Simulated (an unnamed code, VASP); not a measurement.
## Two plane-wave programs on Ge3I

```xyz
8
Lattice="4.3781 0.0000 0.0000 -2.1890 3.7915 0.0000 0.0000 0.0000 14.6912" Properties=species:S:1:pos:R:3 pbc="T T T"
Ge    0.0000    0.0000    1.3358
Ge    0.0000    0.0000   13.3554
Ge    0.0000    2.5277    7.0341
Ge    2.1890    1.2638    7.6572
Ge    0.0000    2.5277   13.8301
Ge    2.1890    1.2638    0.8611
I     0.0000    2.5277    4.4345
I     2.1890    1.2638   10.2568
```

Change from the starting cell: species swapped into the Cu3P type (P-3m1, No. 164).

Alike in both runs: functional PBE; k mesh 12 × 12 × 2; occupations gaussian, width 0.1 eV; no spin polarisation.

The unnamed code relaxed the structure, and its values are those at the end. VASP's run is a single point on that final structure, the one shown.

|  | VASP | unnamed code |
| --- | --- | --- |
| version | VASP 6.6.1 | unnamed code |
| potentials or method | VASP PAW PBE potentials, release 64 (Ge_d, I) | scalar-relativistic, plane waves, PAW |
| plane-wave cutoff (eV) | 520 | 420 |
| valence electrons in the cell | 98 | 118 |

```tsv
	VASP	unnamed code	unnamed code less VASP
gap on the k mesh at the Fermi level (eV)	none	none	-
pressure (GPa)	0.0	0.0	0.00
rms of the force components (eV/Å)	0.003	0.002	-0.0012
```

A gap of «none» marks a metal or a gap that the smearing closes. With one functional, cell and mesh, what is left measures potentials, basis and numerics. VASP's potentials hold 98 valence electrons a cell and the unnamed code's 118, so a difference there can come from the potentials and not from the codes.

Neither program's run includes spin-orbit coupling.

Cost of the runs:

|  | unnamed code | VASP |
| --- | --- | --- |
| wall time | 164 s | not given |
| run on | 1 thread | 1 core |
| processor | Arm Neoverse V2 | Intel Xeon 6975P-C (Granite Rapids) |
| launch command | `dft run input.yaml --threads 1 --pin off --max-ram 2560MiB --backend cpu --events-out ev --progress --plain --runs-dir out` | `mpirun -np 1 vasp_std > vasp.out` |

Each run was timed once on a shared host, so it is rough. The unnamed code's time covers its whole relaxation, of 5 steps. The unnamed code was a development build. These times show the scale of the cost.
